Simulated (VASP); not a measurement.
# Ag: single point with PBEsol

Ag:

```
Ag
1.0
     0.00000    2.02711    2.02711
     2.02711    0.00000    2.02711
     2.02711    2.02711    0.00000
Ag
1
Cartesian
  0.0000 0.0000 0.0000
```

```
Program                 : VASP 6.6.1
Task                    : single point
Functional              : PBEsol
Potentials or basis     : VASP PAW PBE potentials, release 64 (Ag)
Cutoff                  : 400 eV
k mesh                  : 18 × 18 × 18
Occupations             : gaussian, width 0.05 eV
Spin                    : no spin polarisation
Dipole correction       : no
k mesh for the DOS      : 27 × 27 × 27
Occupations for the DOS : tetrahedron
Further INCAR settings  : ALGO = Normal; EDIFF = 1e-06; NBANDS = 12
```

| Property | Result |
| --- | --- |
| Valence electrons inside the program's atomic spheres | Ag 9.89 |

Levels at points of the mesh, in eV from the Fermi level:
```
           k point  band 4  band 5  band 6  band 7  band 8  band 9
(0.00, 0.00, 0.00)   -4.88   -3.79   -3.79   16.01   19.72   19.72
```

It took 52 s on 1 thread of Intel Xeon 8481C, with other jobs on the host, peak memory 0.18 GiB.
